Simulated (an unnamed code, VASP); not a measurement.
**Two plane-wave programs on InAs**

```
In As
1.0
    -0.01902    3.03248    3.05150
     3.03248   -0.01902    3.05150
     3.01345    3.01345    0.00000
In As
1 1
Direct
  0.99892 0.99892 0.00108
  0.25108 0.25108 0.24892
```

Change from the starting cell: strained cell.

Alike in both runs: functional PBEsol; k mesh 10 × 10 × 10; occupations gaussian, width 0.1 eV; no spin polarisation.

The unnamed code relaxed the structure, and its values are those at the end. VASP's run is a single point on that final structure, the one shown.

|  | VASP | unnamed code |
| --- | --- | --- |
| version | VASP 6.6.1 | unnamed code |
| potentials or method | VASP PAW PBE potentials, release 64 (In_d, As), cutoff 500 eV | scalar-relativistic, plane waves, PAW |
| valence electrons in the cell | 18 | 28 |

VASP gave:

* gap on the k mesh at the Fermi level (eV): none
* pressure (GPa): 0.4

Question: What did the unnamed code give for the same quantities?

Answer: gap on the k mesh at the Fermi level (eV): none; pressure (GPa): 0.3.

VASP's potentials were made for PBE, not for PBEsol, and the unnamed code warns of the same on its side. A gap of «none» marks a metal or a gap that the smearing closes. With one functional, cell and mesh, what is left measures potentials, basis and numerics. VASP's potentials hold 18 valence electrons a cell and the unnamed code's 28, so a difference there can come from the potentials and not from the codes. The unnamed code's warnings: stress scf threshold loose.

Run times:

|  | unnamed code | VASP |
| --- | --- | --- |
| wall time | 13 s | not given |
| run on | 3 threads | 1 core |
| processor | Intel Xeon at 2.3 GHz | AMD EPYC 7R43 (Zen 3) |
| launch command | `dft run input.yaml --threads 3 --pin off --max-ram 6144MiB --backend cpu --events-out ev --progress --plain --runs-dir out` | `mpirun -np 1 vasp_std > vasp.out` |

Each time is that of a single run on a host shared with other jobs, which can slow it. The unnamed code's time covers its whole relaxation, of 4 steps. The unnamed code was a development build.
